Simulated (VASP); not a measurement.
Runs of VASP 6.6.1 on AlGaAs2. Symmetry: P-4m2, No. 115, tetragonal system. Conventional cell: a = 4.016 Å, b = 4.016 Å, c = 5.662 Å, α = 90.00°, β = 90.00°, γ = 90.00°. Within 3.2 Å of Al (site symmetry -4m2) lie 4 As at 2.45 Å. As (site symmetry 2mm) has 2 Al at 2.45 Å and 2 Ga at 2.46 Å within 3.2 Å. Within 3.2 Å of Ga (site symmetry -4m2) lie 4 As at 2.46 Å. 

```tsv
level	potentials or basis	k mesh	cutoff (eV)	smearing	grid for exact exchange (PRECFOCK)	share of exact exchange	screening parameter	gap on the mesh (eV)	pressure (GPa)	largest force (eV/Å)
r2SCAN	VASP PAW PBE potentials, release 64 (Al, As, Ga_d)	4 × 4 × 4	550	gaussian 0.01 eV	-	-	-	(a)	0.1	0.03
HSE06	VASP PAW PBE potentials, release 64 (Al, As_d, Ga_d)	4 × 4 × 2	400	fermi-dirac 0.2 eV	Normal	0.25	0.2079 1/Å	1.86	0.3	0.04
PBEsol	VASP PAW PBE potentials, release 64 (Al, As, Ga_d)	5 × 5 × 5	500	gaussian 0.01 eV	-	-	-	1.00	(b)	0.04
PBEsol+D3(BJ)	VASP PAW PBE potentials, release 64 (Al, As, Ga_d)	4 × 4 × 4	500	gaussian 0.01 eV	-	-	-	0.99	-1.9	0.03
PBEsol	VASP PAW PBE potentials, release 64 (Al, As, Ga_d)	4 × 4 × 4	500	gaussian 0.05 eV	-	-	-	0.99	0.1	0.03
```

Alike in all rows: task single point; no spin polarisation; cell as given.

Q: Estimate the missing entries.

A: (a) 1.45; (b) 0.0.

Caveats: some runs use coarse meshes; the PAW data sets were made with another functional, which shifts forces and pressure a little.

A k mesh can miss the band edges, and the runs leave out spin-orbit coupling on As, Ga.

The runs don't all hold the same shells in valence.

Wall times with 4 atoms in the input: PBEsol single point (2 runs), 26 to 56 s each; PBEsol+D3(BJ) single point, 55 s; r2SCAN single point, 1.8 min; HSE06 single point, 30 min. They ran on one MPI rank of various AMD EPYC and Intel Xeon processors. Launch command: `mpirun -np 1 vasp_std > vasp.out`. This isn't a like-for-like benchmark. The hosts were shared with other jobs.
